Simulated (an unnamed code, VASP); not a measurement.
# Zn2BF in VASP and in the unnamed code

```xyz
4
Lattice="2.5159 0.0000 0.0000 0.0000 4.0792 0.0000 0.0000 0.0000 4.2992" Properties=species:S:1:pos:R:3 pbc="T T T"
Zn    0.0000    2.0396    3.2266
Zn    0.0000    0.0000    1.0773
B     1.2580    2.0396    1.0733
F     1.2580    0.0000    3.2212
```

Change from the starting cell: species swapped into the Ti2NiPd type (Pmm2, No. 25).

Alike in both runs: functional PBE; k mesh 5 × 3 × 3; occupations gaussian, width 0.15 eV; no spin polarisation.

The unnamed code relaxed the structure, and its values are those at the end. VASP's run is a single point on that final structure, the one shown.

|  | VASP | unnamed code |
| --- | --- | --- |
| version | VASP 6.6.1 | unnamed code |
| potentials or method | VASP PAW PBE potentials, release 64 (Zn, B, F), cutoff 600 eV | scalar-relativistic, plane waves, PAW |
| valence electrons in the cell | 34 | 34 |

```csv
,VASP,unnamed code,unnamed code less VASP
gap on the k mesh at the Fermi level (eV),none,none,-
pressure (GPa),-0.2,-0.4,-0.17
```

A gap of «none» marks a metal or a gap that the smearing closes.

The k mesh is coarse, so the values compare programs but aren't converged.

Run times:

- unnamed code: 7.5 s of wall time on 1 thread of an Intel Xeon 6975P-C (Granite Rapids), started by `dft run input.yaml --threads 1 --pin off --max-ram 2560MiB --backend cpu --events-out ev --progress --plain --runs-dir out`.

Each time is that of a single run on a host shared with other jobs, which can slow it. The unnamed code's time covers its whole relaxation, of 6 steps. The unnamed code was a development build.
